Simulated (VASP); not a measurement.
# HfO2 (Fm-3m) in VASP: settings compared

Aim: see how the results for HfO2 move with the level of theory and the settings. Levels: PBE, PBEsol. Tasks: single point.

Program: VASP 6.6.1. These are calculated values, not measurements. Logs are shortened: lines on timing, memory, paths and dates and some standing lists are left out, and cuts for length are marked.

## (1) The cell of the first run

The structure is cubic, space group Fm-3m (No. 225). The conventional cell has a = 5.058 Å, b = 5.058 Å, c = 5.058 Å, α = 90.00°, β = 90.00°, γ = 90.00°. Hf (site symmetry m-3m) has 8 O at 2.19 Å within 2.9 Å. Within 2.9 Å of O (site symmetry -43m) lie 4 Hf at 2.19 Å and 6 O at 2.53 Å.

## (2) Single point, PBE

INCAR reads:

```
SYSTEM = HfO2
ALGO     = Normal         ! electronic algorithm
EDIFF    = 1E-6           ! SCF threshold, eV
ENCUT    = 600            ! plane-wave cutoff, eV
GGA      = PE             ! functional
GGA_COMPAT= .False.      
ISIF     = 2              ! what is computed and relaxed
ISMEAR   = 0              ! smearing method
LASPH    = .True.         ! aspherical terms in the spheres
LCHARG   = .False.        ! write CHGCAR
LREAL    = .False.        ! projectors in reciprocal space
LWAVE    = .False.        ! write WAVECAR
NBANDS   = 18             ! bands
NELM     = 120            ! most SCF steps
PREC     = Accurate       ! precision mode
SIGMA    = 0.01           ! smearing width, eV
```

KPOINTS reads:

```
k-points
0
Gamma
  6 6 6
  0 0 0
```

POSCAR reads:

```
HfO2
1.0
    0.0000000000      2.5291823190      2.5291823190
    2.5291823190      0.0000000000      2.5291823190
    2.5291823190      2.5291823190      0.0000000000
Hf O
1 2
Direct
    0.0000000000      0.0000000000      0.0000000000
    0.2500000000      0.2500000000      0.2500000000
    0.7500000000      0.7500000000      0.7500000000
```

Potentials or basis: VASP PAW PBE potentials, release 64 (Hf_pv, O).

Started as:

```
> cat potpaw_PBE.64/Hf_pv/POTCAR potpaw_PBE.64/O/POTCAR > POTCAR
> mpirun -np 1 vasp_std > vasp.out
```

OUTCAR:

```text
SYSTEM = HfO2
   EDIFF = 1E-6
   ENCUT = 600
   GGA = PE
   ISIF = 2
   ISMEAR = 0
   LASPH = .True.
   LREAL = .False.
   NELM = 120
   PREC = Accurate

 ion  position               nearest neighbor table
   1  0.000  0.000  0.000-   3 2.19   3 2.19   3 2.19   2 2.19   2 2.19   2 2.19   3 2.19   2 2.19

   2  0.250  0.250  0.250-   1 2.19   1 2.19   1 2.19   1 2.19
   3  0.750  0.750  0.750-   1 2.19   1 2.19   1 2.19   1 2.19

  LATTYP: Found a face centered cubic cell.
 ALAT       =     5.0583646380

  Lattice vectors:

 A1 = (   0.0000000000,   2.5291823190,   2.5291823190)
 A2 = (   2.5291823190,   0.0000000000,   2.5291823190)
 A3 = (   2.5291823190,   2.5291823190,   0.0000000000)

Analysis of symmetry for initial positions (statically):
=====================================================================
 Subroutine PRICEL returns:
 Original cell was already a primitive cell.

 Routine SETGRP: Setting up the symmetry group for a
 face centered cubic supercell.

 Subroutine GETGRP returns: Found 48 space group operations
 (whereof 48 operations were pure point group operations)
 out of a pool of 48 trial point group operations.

The static configuration has the point symmetry O_h .

Analysis of symmetry for dynamics (positions and initial velocities):
=====================================================================
 Subroutine PRICEL returns:
 Original cell was already a primitive cell.

 Routine SETGRP: Setting up the symmetry group for a
 face centered cubic supercell.

 Subroutine GETGRP returns: Found 48 space group operations
 (whereof 48 operations were pure point group operations)
 out of a pool of 48 trial point group operations.

The dynamic configuration has the point symmetry O_h .

 Subroutine INISYM returns: Found 48 space group operations
 (whereof 48 operations are pure point group operations),
 and found     1 'primitive' translations

----------------------------------------------------------------------------------------

                                     Primitive cell

  volume of cell :      32.3572

  direct lattice vectors                    reciprocal lattice vectors
     0.000000000  2.529182319  2.529182319    -0.197692351  0.197692351  0.197692351
[... 74 lines left out ...]
   LNONCOLLINEAR =      F non collinear calculations
   LSORBIT =      F    spin-orbit coupling
   LASPH  =      T    aspherical Exc in radial PAW
   ENCUT  =  600.0 eV  44.10 Ry    6.64 a.u.   7.14  7.14  7.14*2*pi/ulx,y,z
   NELM   =    120;   NELMIN=  2; NELMDL= -5     # of ELM steps
   EDIFF  = 0.1E-05   stopping-criterion for ELM
   LREAL  =      F    real-space projection
   EDIFFG = 0.1E-04   stopping-criterion for IOM
   NSW    =      0    number of steps for IOM
   IBRION =     -1    ionic relax: 0-MD 1-quasi-New 2-CG
   NFREE  =      0    steps in history (QN), initial steepest desc. (CG)
   ISIF   =      2    stress and relaxation
   ISYM   =      2    0-nonsym 1-usesym 2-fastsym
   POTIM  = 0.5000    time-step for ionic-motion
   TEBEG  =    0.0;   TEEND  =   0.0 temperature during run
   PSTRESS=    0.0 pullay stress
   NELECT =      22.0000    total number of electrons
   NUPDOWN=      -1.0000    fix difference up-down
   EMIN   =  10.00;   EMAX   =-10.00  energy-range for DOS
   EFERMI =   0.00;   METHOD = LEGACY
   ISMEAR =     0;   SIGMA  =   0.01  broadening in eV -4-tet -1-fermi 0-gaus
   EFERMI_NEDOS =   21; number of points for ismear=-14 and -15
   IALGO  =     38    algorithm
   IMIX   =      4    mixing-type and parameters
     AMIX     =   0.40;   BMIX     =  1.00
     AMIX_MAG =   1.60;   BMIX_MAG =  1.00
  volume/ion in A,a.u.               =      10.79        72.79
  Fermi-wavevector in a.u.,A,eV,Ry     =   1.439546  2.720348 28.195259  2.072293
  Thomas-Fermi vector in A             =   2.558390
   LORBIT       =      0    0 simple, 1 ext, 2 COOP (PROOUT), +10 PAW based schemes
   GGA     = PE    functional components
   LHFCALC =     F    Hartree Fock is set to
   AEXX    =    0.0000 exact exchange contribution
   IVDW    =     0    specifies the selected vdW correction
   LEPSILON=     F    determine dielectric tensor
   LRPA    =     F    only Hartree local field effects (RPA)
 non-spin polarized calculation
 Gauss-broadening in eV      SIGMA  =   0.01
  energy-cutoff  :      600.00
  volume of cell :       32.36
 maximum number of plane-waves:      1106
 NGX is ok and might be reduce to    30
   NGX = 15   NGY = 15   NGZ = 15

 number of electron      21.9999998 magnetization

 Free energy of the ion-electron system (eV)
  ---------------------------------------------------
  ext. energy  EPLUGINS =         0.00000000
  ---------------------------------------------------
  free energy    TOTEN  =       -30.25146042 eV

  energy without entropy =      -30.25146042  energy(sigma->0) =      -30.25146042

 E-fermi :   4.4338     XC(G=0): -11.8753

 val. band max:        4.3359890948   @ k =   0.5000   0.5000   0.0000
 cond. band min:       8.1578694847   @ k =   0.5000   0.5000   0.0000
 fundamental gap:      3.8218803900
 Fermi energy:         4.4337944251

 k-point     1 :       0.0000    0.0000    0.0000
  band No.  band energies     occupation
      1     -25.3179      2.00000
      2     -25.3179      2.00000
      3     -25.3179      2.00000
      4     -14.4382      2.00000
      5     -11.3716      2.00000
      6      -1.0484      2.00000
[... 313 lines left out ...]
      5     -12.3438      2.00000
      6      -1.5654      2.00000
[... 10 lines left out ...]
     17      17.4865      0.00000
     18      17.8365      0.00000

------------------------ aborting loop because EDIFF is reached ----------------------------------------

  FORCE on cell =-STRESS in cart. coord.  units (eV):
  Direction    XX          YY          ZZ          XY          YZ          ZX
  --------------------------------------------------------------------------------------
  -------------------------------------------------------------------------------------
  Total        0.3821408      0.3821408      0.3821408     -0.0000000      0.0000000      0.0000000
  in kB       18.9218472     18.9218472     18.9218472     -0.0000000      0.0000000      0.0000000
  external PRESSURE =      18.9218472 kB  Pullay stress =       0.0000000 kB

 VOLUME and BASIS-vectors are now :
 -----------------------------------------------------------------------------
  energy-cutoff  :      600.00
  volume of cell :       32.36
      direct lattice vectors                 reciprocal lattice vectors
     0.000000000  2.529182319  2.529182319    -0.197692351  0.197692351  0.197692351
     2.529182319  0.000000000  2.529182319     0.197692351 -0.197692351  0.197692351
     2.529182319  2.529182319  0.000000000     0.197692351  0.197692351 -0.197692351

 POSITION                                       TOTAL-FORCE (eV/Angst)
 -----------------------------------------------------------------------------------
      0.00000      0.00000      0.00000        -0.000000     -0.000000     -0.000000
      1.26459      1.26459      1.26459         0.000000      0.000000      0.000000
      3.79377      3.79377      3.79377         0.000000     -0.000000     -0.000000
 -----------------------------------------------------------------------------------
    total drift:                                0.000000     -0.000000      0.000000

  FREE ENERGIE OF THE ION-ELECTRON SYSTEM (eV)
  ---------------------------------------------------
  free  energy   TOTEN  =       -30.2514604193 eV

  energy  without entropy=      -30.2514604193  energy(sigma->0) =      -30.25146042
```

stdout:

```text
POSCAR found type information on POSCAR HfO
 POSCAR found :  2 types and       3 ions
 scaLAPACK will be used
 LDA part: xc-table for (Slater+PW92), standard interpolation
 POSCAR, INCAR and KPOINTS ok, starting setup
 FFT: planning ... GRIDC
 FFT: planning ... GRID_SOFT
 FFT: planning ... GRID
 WAVECAR not read
 entering main loop
```

Run time: 7.9 s. Hardware: 1 thread of Intel Xeon 6975P-C (Granite Rapids), shared host; peak memory 0.17 GiB.

What came out:

```yaml
Free_energy: -30.2515 eV
Pressure: 1.9 GPa
Band_gap_on_the_k_mesh: 3.82 eV, direct
```

Caveat: spin-orbit coupling is left out, which moves the levels of the heavy elements. A k mesh can miss the band edges.

## (3) Single point, PBEsol

INCAR reads:

```
SYSTEM = HfO2
  PREC = Accurate
  ENCUT = 600
  EDIFF = 1E-6
  ISMEAR = 0
  SIGMA = 0.01
  LREAL = .FALSE.
  LASPH = .TRUE.
  NELM = 120
  ALGO = Normal
  ISIF = 2
  LWAVE = .FALSE.
  LCHARG = .FALSE.
  GGA = PS
  NBANDS = 18
  GGA_COMPAT = .FALSE.
```

KPOINTS reads:

```
regular mesh
0
G
  6 6 6
  0 0 0
```

POSCAR is that of step 2.

Potentials or basis: VASP PAW PBE potentials, release 64 (Hf_pv, O).

Started as:

```
> cat potpaw_PBE.64/Hf_pv/POTCAR potpaw_PBE.64/O/POTCAR > POTCAR
> mpirun -np 1 vasp_std > vasp.out
```

Run time: 7.9 s. Hardware: 1 thread of Intel Xeon 6975P-C (Granite Rapids), shared host; peak memory 0.17 GiB.

Results (log left out):

* Free energy: -31.6291 eV
* Pressure: -6.1 GPa
* Band gap on the k mesh: 3.69 eV, direct

Levels at points of the mesh, in eV from the valence-band top:
| k point | band 8 | band 9 | band 10 | band 11 | band 12 | band 13 | band 14 | band 15 |
| --- | --- | --- | --- | --- | --- | --- | --- | --- |
| (0.00, 0.00, 0.00) | -5.44 | -0.62 | -0.62 | -0.62 | 3.80 | 3.80 | 5.70 | 10.51 |
| (0.50, 0.00, 0.00) | -3.10 | -2.79 | -1.86 | -1.86 | 4.55 | 4.55 | 7.02 | 8.86 |
| (0.50, 0.50, 0.00) | -3.52 | -1.56 | -1.56 | 0.00 | 3.69 | 5.47 | 6.66 | 8.19 |

Caveat: the PAW data sets were made with another functional, which shifts forces and pressure a little; spin-orbit coupling is left out, which moves the levels of the heavy elements. A hybrid or GW would open this gap; PBEsol tends to underestimate it.
